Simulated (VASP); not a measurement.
# Sc3Al (P-6m2) in VASP: notebook

Runs on Sc3Al. Level: PBE. Tasks: single point.

Program: VASP 6.6.1. These are calculated values, not measurements. Logs are shortened: lines on timing, memory, paths and dates and some standing lists are left out, and cuts for length are marked.

**1. The cell of the first run**

The structure is hexagonal, space group P-6m2 (No. 187). The conventional cell has a = 3.183 Å, b = 3.183 Å, c = 9.949 Å, α = 90.00°, β = 90.00°, γ = 120.00°. Sc (site symmetry -6m2) has 12 Sc at 3.18 to 3.25 Å within 4.2 Å. Within 3.9 Å of Sc (site symmetry 3m) lie 3 Al at 2.94 Å and 9 Sc at 3.18 to 3.25 Å. Al (site symmetry -6m2) has 6 Sc at 2.94 Å and 6 Al at 3.18 Å within 3.9 Å.

The cell was built from a structure type or drawn by symmetry, and may not be a known phase.

**2. Single point, PBE**

The input, INCAR:

```
PREC = Accurate
ENCUT = 520
EDIFF = 1E-7
ISMEAR = 0
SIGMA = 0.1
LREAL = F
LASPH = T
NELM = 100
ALGO = Fast
ISIF = 2
LWAVE = F
LCHARG = T
GGA = PE
LELF = T
LVHAR = T
NBANDS = 26
```

The input, KPOINTS:

```
Automatic mesh
0
Gamma
  6 6 2
```

The input, POSCAR:

```
Sc3Al
1.0
    3.1830923600      0.0000000000      0.0000000000
   -1.5915461800      2.7566388500      0.0000000000
    0.0000000000      0.0000000000      9.9491110500
Sc Al
3 1
Direct
    0.0000000000      0.0000000000      0.0000000000
    0.6666666700      0.3333333300      0.7309134000
    0.6666666700      0.3333333300      0.2690866000
    0.0000000000      0.0000000000      0.5000000000
```

Potentials or basis: VASP PAW PBE potentials, release 64 (Sc_sv, Al).

The run is started by

```sh
$ cat potpaw_PBE.64/Sc_sv/POTCAR potpaw_PBE.64/Al/POTCAR > POTCAR
$ mpirun -np 1 vasp_std > vasp.out
```

OUTCAR:

```text
PREC = Accurate
   ENCUT = 520
   EDIFF = 1E-7
   ISMEAR = 0
   LREAL = F
   LASPH = T
   NELM = 100
   ISIF = 2
   GGA = PE

 ion  position               nearest neighbor table
   1  0.000  0.000  0.000-   2 3.25   3 3.25   2 3.25   3 3.25   2 3.25   3 3.25
   2  0.667  0.333  0.731-   4 2.94   4 2.94   4 2.94   1 3.25   1 3.25   1 3.25
   3  0.667  0.333  0.269-   4 2.94   4 2.94   4 2.94   1 3.25   1 3.25   1 3.25
   4  0.000  0.000  0.500-   2 2.94   3 2.94   2 2.94   3 2.94   2 2.94   3 2.94

  LATTYP: Found a hexagonal cell.
 ALAT       =     3.1830923600
 C/A-ratio  =     3.1256118029

  Lattice vectors:

 A1 = (   3.1830923600,   0.0000000000,   0.0000000000)
 A2 = (  -1.5915461800,   2.7566388500,   0.0000000000)
 A3 = (   0.0000000000,   0.0000000000,   9.9491110500)

Analysis of symmetry for initial positions (statically):
=====================================================================
 Subroutine PRICEL returns:
 Original cell was already a primitive cell.

 Routine SETGRP: Setting up the symmetry group for a
 hexagonal supercell.

 Subroutine GETGRP returns: Found 12 space group operations
 (whereof 12 operations were pure point group operations)
 out of a pool of 24 trial point group operations.

The static configuration has the point symmetry D_3h.

Analysis of symmetry for dynamics (positions and initial velocities):
=====================================================================
 Subroutine PRICEL returns:
 Original cell was already a primitive cell.

 Routine SETGRP: Setting up the symmetry group for a
 hexagonal supercell.

 Subroutine GETGRP returns: Found 12 space group operations
 (whereof 12 operations were pure point group operations)
 out of a pool of 24 trial point group operations.

The dynamic configuration has the point symmetry D_3h.

 Subroutine INISYM returns: Found 12 space group operations
 (whereof 12 operations are pure point group operations),
 and found     1 'primitive' translations

----------------------------------------------------------------------------------------

                                     Primitive cell

  volume of cell :      87.2998

  direct lattice vectors                    reciprocal lattice vectors
     3.183092360  0.000000000  0.000000000     0.314159907  0.181380307  0.000000000
    -1.591546180  2.756638850  0.000000000     0.000000000  0.362760613  0.000000000
     0.000000000  0.000000000  9.949111050     0.000000000  0.000000000  0.100511492

  length of vectors
     3.183092360  3.183092363  9.949111050     0.362760614  0.362760613  0.100511492

  position of ions in fractional coordinates (direct lattice)
     0.000000000  0.000000000  0.000000000
     0.666666670  0.333333330  0.730913400
     0.666666670  0.333333330  0.269086600
     0.000000000  0.000000000  0.500000000

  ion indices of the primitive-cell ions
   primitive index   ion index
                 1           1
                 2           2
                 3           3
                 4           4

----------------------------------------------------------------------------------------

 KPOINTS: Automatic mesh

Automatic generation of k-mesh.
 Grid dimensions read from file:
 generate k-points for:    6    6    2

 Generating k-lattice:

  Cartesian coordinates                     Fractional coordinates (reciprocal lattice)
     0.052359985  0.030230051  0.000000000     0.166666667 -0.000000000  0.000000000
     0.000000000  0.060460102  0.000000000     0.000000000  0.166666667  0.000000000
     0.000000000  0.000000000  0.050255746     0.000000000  0.000000000  0.500000000

  Length of vectors
     0.060460102  0.060460102  0.050255746

  Shift w.r.t. Gamma in fractional coordinates (k-lattice)
     0.000000000  0.000000000  0.000000000

 Subroutine IBZKPT returns following result:
 ===========================================

 Found     14 irreducible k-points:

 Following reciprocal coordinates:
            Coordinates               Weight
  0.000000  0.000000  0.000000      1.000000
  0.166667 -0.000000  0.000000      6.000000
  0.333333  0.000000  0.000000      6.000000
  0.500000  0.000000  0.000000      3.000000
  0.166667  0.166667  0.000000      6.000000
  0.333333  0.166667  0.000000     12.000000
  0.333333  0.333333  0.000000      2.000000
  0.000000  0.000000  0.500000      1.000000
  0.166667 -0.000000  0.500000      6.000000
  0.333333  0.000000  0.500000      6.000000
  0.500000  0.000000  0.500000      3.000000
  0.166667  0.166667  0.500000      6.000000
  0.333333  0.166667  0.500000     12.000000
  0.333333  0.333333  0.500000      2.000000
   k-points           NKPTS =     14   k-points in BZ     NKDIM =     14   number of bands    NBANDS=     26
   number of dos      NEDOS =    301   number of ions     NIONS =      4
   total plane-waves  NPLWV =  46080
   dimension x,y,z NGX =    24 NGY =   24 NGZ =   80
   dimension x,y,z NGXF=    48 NGYF=   48 NGZF=  160
   ions per type =               3   1
   NGX,Y,Z   is equivalent  to a cutoff of  12.53, 12.53, 13.37 a.u.
   NGXF,Y,Z  is equivalent  to a cutoff of  25.07, 25.07, 26.74 a.u.
 SYSTEM =  unknown system
   PREC   = accura    normal or accurate (medium, high low for compatibility)
   ISTART =      0    job   : 0-new  1-cont  2-samecut
   ICHARG =      2    charge: 1-file 2-atom 10-const
   ISPIN  =      1    spin polarized calculation?
   LNONCOLLINEAR =      F non collinear calculations
   LSORBIT =      F    spin-orbit coupling
   LASPH  =      T    aspherical Exc in radial PAW
   ENCUT  =  520.0 eV  38.22 Ry    6.18 a.u.   5.92  5.92 18.50*2*pi/ulx,y,z
   NELM   =    100;   NELMIN=  2; NELMDL= -5     # of ELM steps
   EDIFF  = 0.1E-06   stopping-criterion for ELM
   LREAL  =      F    real-space projection
   EDIFFG = 0.1E-05   stopping-criterion for IOM
   NSW    =      0    number of steps for IOM
   IBRION =     -1    ionic relax: 0-MD 1-quasi-New 2-CG
   NFREE  =      0    steps in history (QN), initial steepest desc. (CG)
   ISIF   =      2    stress and relaxation
   ISYM   =      2    0-nonsym 1-usesym 2-fastsym
   POTIM  = 0.5000    time-step for ionic-motion
   TEBEG  =    0.0;   TEEND  =   0.0 temperature during run
   PSTRESS=    0.0 pullay stress
   NELECT =      36.0000    total number of electrons
   NUPDOWN=      -1.0000    fix difference up-down
   EMIN   =  10.00;   EMAX   =-10.00  energy-range for DOS
   EFERMI =   0.00;   METHOD = LEGACY
   ISMEAR =     0;   SIGMA  =   0.10  broadening in eV -4-tet -1-fermi 0-gaus
   EFERMI_NEDOS =   21; number of points for ismear=-14 and -15
   IALGO  =     68    algorithm
   IMIX   =      4    mixing-type and parameters
     AMIX     =   0.40;   BMIX     =  1.00
     AMIX_MAG =   1.60;   BMIX_MAG =  1.00
  volume/ion in A,a.u.               =      21.82       147.28
  Fermi-wavevector in a.u.,A,eV,Ry     =   1.218535  2.302697 20.202292  1.484827
  Thomas-Fermi vector in A             =   2.353818
   LORBIT       =      0    0 simple, 1 ext, 2 COOP (PROOUT), +10 PAW based schemes
   GGA     = PE    functional components
   LHFCALC =     F    Hartree Fock is set to
   AEXX    =    0.0000 exact exchange contribution
   IVDW    =     0    specifies the selected vdW correction
   LEPSILON=     F    determine dielectric tensor
   LRPA    =     F    only Hartree local field effects (RPA)
 non-spin polarized calculation
 RMM-DIIS sequential band-by-band and
 Gauss-broadening in eV      SIGMA  =   0.10
  energy-cutoff  :      520.00
  volume of cell :       87.30
 maximum number of plane-waves:      2380
 NGX is ok and might be reduce to    24
   NGX = 11   NGY = 11   NGZ = 37

 number of electron      35.9999991 magnetization

 Free energy of the ion-electron system (eV)
  ---------------------------------------------------
  ext. energy  EPLUGINS =         0.00000000
  ---------------------------------------------------
  free energy    TOTEN  =       -22.76798572 eV

  energy without entropy =      -22.72423000  energy(sigma->0) =      -22.74610786

 E-fermi :   4.5642     XC(G=0): -10.0819

 val. band max:        4.5479593685   @ k =   0.3333   0.1667   0.5000
 cond. band min:       4.5901047517   @ k =   0.1667   0.1667   0.5000
 fundamental gap:      0.0421453832
 Fermi energy:         4.5641904114

 k-point     1 :       0.0000    0.0000    0.0000
  band No.  band energies     occupation
      1     -44.7003      2.00000
      2     -44.6818      2.00000
      3     -44.6539      2.00000
      4     -23.4829      2.00000
      5     -23.3417      2.00000
      6     -23.1771      2.00000
[... 18 lines left out ...]
     25       6.5178      0.00000
     26       7.5131      0.00000

 k-point     2 :       0.1667   -0.0000    0.0000
  band No.  band energies     occupation
      1     -44.6841      2.00000
      2     -44.6682      2.00000
      3     -44.6429      2.00000
      4     -23.4531      2.00000
      5     -23.3396      2.00000
      6     -23.2332      2.00000
[... 18 lines left out ...]
     25       6.9408      0.00000
     26       7.2686      0.00000

 k-point     3 :       0.3333    0.0000    0.0000
  band No.  band energies     occupation
      1     -44.6501      2.00000
      2     -44.6410      2.00000
      3     -44.6224      2.00000
      4     -23.4516      2.00000
      5     -23.4460      2.00000
      6     -23.4024      2.00000
[... 18 lines left out ...]
     25       7.1546      0.00000
     26       7.9233      0.00000

 k-point     4 :       0.5000    0.0000    0.0000
  band No.  band energies     occupation
      1     -44.6314      2.00000
      2     -44.6273      2.00000
      3     -44.6138      2.00000
      4     -23.5376      2.00000
      5     -23.5316      2.00000
      6     -23.4907      2.00000
[... 18 lines left out ...]
     25       7.3462      0.00000
     26       8.1904      0.00000

 k-point     5 :       0.1667    0.1667    0.0000
  band No.  band energies     occupation
      1     -44.6589      2.00000
      2     -44.6478      2.00000
      3     -44.6273      2.00000
      4     -23.4215      2.00000
      5     -23.3843      2.00000
      6     -23.3480      2.00000
[... 18 lines left out ...]
     25       7.0607      0.00000
     26       7.4146      0.00000

 k-point     6 :       0.3333    0.1667    0.0000
  band No.  band energies     occupation
      1     -44.6315      2.00000
      2     -44.6273      2.00000
      3     -44.6138      2.00000
      4     -23.4860      2.00000
      5     -23.4839      2.00000
      6     -23.4479      2.00000
[... 18 lines left out ...]
     25       7.4424      0.00000
     26       7.8366      0.00000

 k-point     7 :       0.3333    0.3333    0.0000
  band No.  band energies     occupation
      1     -44.6205      2.00000
      2     -44.6204      2.00000
      3     -44.6110      2.00000
      4     -23.4315      2.00000
      5     -23.4253      2.00000
      6     -23.4241      2.00000
[... 18 lines left out ...]
     25       7.6004      0.00000
     26       7.8255      0.00000

 k-point     8 :       0.0000    0.0000    0.5000
  band No.  band energies     occupation
      1     -44.7002      2.00000
      2     -44.6820      2.00000
      3     -44.6538      2.00000
      4     -23.4855      2.00000
      5     -23.3363      2.00000
      6     -23.1798      2.00000
[... 18 lines left out ...]
     25       6.5387      0.00000
     26       7.4304      0.00000

 k-point     9 :       0.1667   -0.0000    0.5000
  band No.  band energies     occupation
      1     -44.6840      2.00000
      2     -44.6684      2.00000
      3     -44.6429      2.00000
      4     -23.4554      2.00000
      5     -23.3352      2.00000
      6     -23.2348      2.00000
[... 18 lines left out ...]
     25       6.8084      0.00000
     26       7.0866      0.00000

 k-point    10 :       0.3333    0.0000    0.5000
  band No.  band energies     occupation
      1     -44.6501      2.00000
      2     -44.6411      2.00000
      3     -44.6224      2.00000
      4     -23.4520      2.00000
      5     -23.4453      2.00000
      6     -23.4018      2.00000
[... 18 lines left out ...]
     25       7.2152      0.00000
     26       7.6519      0.00000

 k-point    11 :       0.5000    0.0000    0.5000
  band No.  band energies     occupation
      1     -44.6313      2.00000
      2     -44.6274      2.00000
      3     -44.6138      2.00000
      4     -23.5372      2.00000
      5     -23.5323      2.00000
      6     -23.4902      2.00000
[... 18 lines left out ...]
     25       7.4497      0.00000
     26       7.8218      0.00000

 k-point    12 :       0.1667    0.1667    0.5000
  band No.  band energies     occupation
      1     -44.6589      2.00000
      2     -44.6479      2.00000
      3     -44.6272      2.00000
      4     -23.4224      2.00000
      5     -23.3827      2.00000
      6     -23.3476      2.00000
[... 18 lines left out ...]
     25       7.0136      0.00000
     26       7.2851      0.00000

 k-point    13 :       0.3333    0.1667    0.5000
  band No.  band energies     occupation
      1     -44.6314      2.00000
      2     -44.6274      2.00000
      3     -44.6137      2.00000
      4     -23.4855      2.00000
      5     -23.4844      2.00000
      6     -23.4473      2.00000
[... 18 lines left out ...]
     25       7.2405      0.00000
     26       7.4204      0.00000

 k-point    14 :       0.3333    0.3333    0.5000
  band No.  band energies     occupation
      1     -44.6205      2.00000
      2     -44.6204      2.00000
      3     -44.6110      2.00000
      4     -23.4320      2.00000
      5     -23.4251      2.00000
      6     -23.4235      2.00000
[... 18 lines left out ...]
     25       7.0161      0.00000
     26       7.4903      0.00000

------------------------ aborting loop because EDIFF is reached ----------------------------------------

  FORCE on cell =-STRESS in cart. coord.  units (eV):
  Direction    XX          YY          ZZ          XY          YZ          ZX
  --------------------------------------------------------------------------------------
  -------------------------------------------------------------------------------------
  Total        1.8143734      1.8143734      1.5535166      0.0000000      0.0000000      0.0000000
  in kB       33.2984385     33.2984386     28.5110417      0.0000000      0.0000000      0.0000000
  external PRESSURE =      31.7026396 kB  Pullay stress =       0.0000000 kB

 VOLUME and BASIS-vectors are now :
 -----------------------------------------------------------------------------
  energy-cutoff  :      520.00
  volume of cell :       87.30
      direct lattice vectors                 reciprocal lattice vectors
     3.183092360  0.000000000  0.000000000     0.314159907  0.181380307  0.000000000
    -1.591546180  2.756638850  0.000000000     0.000000000  0.362760613  0.000000000
     0.000000000  0.000000000  9.949111050     0.000000000  0.000000000  0.100511492

 POSITION                                       TOTAL-FORCE (eV/Angst)
 -----------------------------------------------------------------------------------
      0.00000      0.00000      0.00000         0.000000      0.000000      0.000000
      1.59155      0.91888      7.27194        -0.000000     -0.000000      0.284785
      1.59155      0.91888      2.67717         0.000000     -0.000000     -0.284785
      0.00000      0.00000      4.97456         0.000000      0.000000      0.000000
 -----------------------------------------------------------------------------------
    total drift:                               -0.000035      0.000020     -0.000000

  FREE ENERGIE OF THE ION-ELECTRON SYSTEM (eV)
  ---------------------------------------------------
  free  energy   TOTEN  =       -22.7679857240 eV

  energy  without entropy=      -22.7242300039  energy(sigma->0) =      -22.74610786
```

Run time: 56 s. Hardware: 1 thread of Intel Xeon Platinum 8259CL at 2.50GHz (Skylake/Cascade Lake), shared host; peak memory 0.21 GiB.

What came out:

```yaml
Free_energy: -22.7680 eV
Pressure: 3.2 GPa
Largest_force: 0.285 eV/Å
Band_gap_on_the_k_mesh: zero (bands 18 and 19 overlap by 1.19 eV)
```

Forces on the atoms (eV/Å):
```
Sc   0.000  0.000  0.000
Sc   0.000  0.000  0.285
Sc   0.000  0.000 -0.285
Al   0.000  0.000  0.000
```

Stress tensor (GPa, compression positive):
```
3.33 0.00 0.00
0.00 3.33 0.00
0.00 0.00 2.85
```

Caveat: the k points lie up to 0.38 Å⁻¹ apart, too coarse for converged energies and pressures of a metal.

**3. Single point, PBE, collinear spin**

The input, INCAR:

```
SYSTEM = Sc3Al
ALGO = Normal
EDIFF = 1E-7
ENCUT = 520
GGA = PE
ISIF = 2
ISMEAR = 0
ISPIN = 2
LASPH = .True.
LCHARG = .False.
LMAXMIX = 4
LORBIT = 11
LREAL = .False.
LWAVE = .False.
MAGMOM = 1 1 1 0
NBANDS = 30
NELM = 150
PREC = Accurate
SIGMA = 0.1
```

The input, KPOINTS:

```
k-points
0
Gamma
  6 6 2
  0 0 0
```

POSCAR is that of step 2.

Potentials or basis: VASP PAW PBE potentials, release 64 (Sc_sv, Al).

The run is started by

```sh
$ cat potpaw_PBE.64/Sc_sv/POTCAR potpaw_PBE.64/Al/POTCAR > POTCAR
$ mpirun -np 1 vasp_std > vasp.out
```

Wall time 1.9 min (1 thread of Intel Xeon Platinum 8259CL at 2.50GHz (Skylake/Cascade Lake), shared host); peak memory 0.26 GiB.

The run converged. Its results:

* Free energy: -22.7864 eV
* Pressure: 3.3 GPa
* Largest force: 0.305 eV/Å
* Net moment: 0.86 μB per cell
* Site moments: Sc +0.28, +0.10 (each value once); Al +0.01 μB
* Valence electrons inside the program's atomic spheres: Sc 9.43, 9.44 (each value once); Al 0.79

Forces in eV/Å, atoms in the order of the input:
```
Sc   0.000  0.000  0.000
Sc   0.000  0.000  0.305
Sc   0.000  0.000 -0.305
Al   0.000  0.000  0.000
```

Stress tensor (GPa, compression positive):
```
3.46 0.00 0.00
0.00 3.46 0.00
0.00 0.00 3.07
```

Levels at points of the mesh, in eV from the Fermi level:
Spin up:
```tsv
k point	band 15	band 16	band 17	band 18	band 19	band 20	band 21	band 22
(0.00, 0.00, 0.00)	-4.25	-1.82	-0.32	0.71	1.02	1.56	1.56	1.73
(0.50, 0.00, 0.00)	-1.60	-1.50	-0.61	-0.50	-0.35	-0.26	1.17	1.29
(0.00, 0.00, 0.50)	-3.04	-2.69	-0.05	0.39	1.20	1.57	1.57	1.71
(0.50, 0.00, 0.50)	-1.68	-1.40	-0.87	-0.54	-0.26	-0.06	1.07	1.38
```
Spin down:
```
           k point  band 14  band 15  band 16  band 17  band 18  band 19  band 20  band 21  band 22  band 23
(0.00, 0.00, 0.00)    -4.18    -4.14    -1.52    -0.16     0.89     1.28     1.78     1.78     1.82     1.82
(0.50, 0.00, 0.00)    -2.84    -1.48    -1.18    -0.46    -0.39    -0.19     0.26     1.35     1.49     1.98
(0.00, 0.00, 0.50)    -4.85    -2.71    -2.53     0.15     0.62     1.42     1.80     1.80     1.81     1.81
(0.50, 0.00, 0.50)    -2.83    -1.32    -1.31    -0.72    -0.28    -0.11     0.27     1.28     1.57     1.84
```

Caveat: the k points lie up to 0.38 Å⁻¹ apart.
